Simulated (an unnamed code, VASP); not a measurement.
# Zn3Se: VASP beside the unnamed code

```
Zn Se
1.0
     6.94454    0.00000    0.00000
    -3.47227    6.01415    0.00000
     0.00000    0.00000    3.66785
Zn Se
6 2
Cartesian
  3.4723 4.0743 0.9170
  -1.7923 5.0442 2.7509
  1.6800 0.9699 0.9170
  0.0000 1.9399 2.7509
  5.2646 0.9699 0.9170
  1.7923 5.0442 2.7509
  0.0000 4.0094 0.9170
  3.4723 2.0047 2.7509
```

Change from the starting cell: species swapped into the Ti3Ga type (P6_3/mmc, No. 194).

Alike in both runs: functional PBE; k mesh 6 × 6 × 8; occupations gaussian, width 0.1 eV; no spin polarisation.

The unnamed code relaxed the structure, and its values are those at the end. VASP's run is a single point on that final structure, the one shown.

|  | VASP | unnamed code |
| --- | --- | --- |
| version | VASP 6.6.1 | unnamed code |
| potentials or method | VASP PAW PBE potentials, release 64 (Zn, Se) | scalar-relativistic, plane waves, PAW |
| plane-wave cutoff (eV) | 520 | 420 |
| valence electrons in the cell | 84 | 104 |

The unnamed code gave:

* gap on the k mesh at the Fermi level (eV): none
* pressure (GPa): 0.0

Question: Which values does VASP return?

Answer: gap on the k mesh at the Fermi level (eV): none; pressure (GPa): 0.2.

A gap of «none» marks a metal or a gap that the smearing closes. With one functional, cell and mesh, what is left measures potentials, basis and numerics. VASP's potentials hold 84 valence electrons a cell and the unnamed code's 104, so a difference there can come from the potentials and not from the codes.

How long it took:

- unnamed code: 7.5 min of wall time on 1 thread of an Arm Neoverse V2, started by `dft run input.yaml --threads 1 --pin off --max-ram 2560MiB --backend cpu --events-out ev --progress --plain --runs-dir out`.

Each time is that of a single run on a shared host, so it is rough. The unnamed code's time covers its whole relaxation, of 17 steps. The unnamed code was a development build. These times show the scale of the cost.
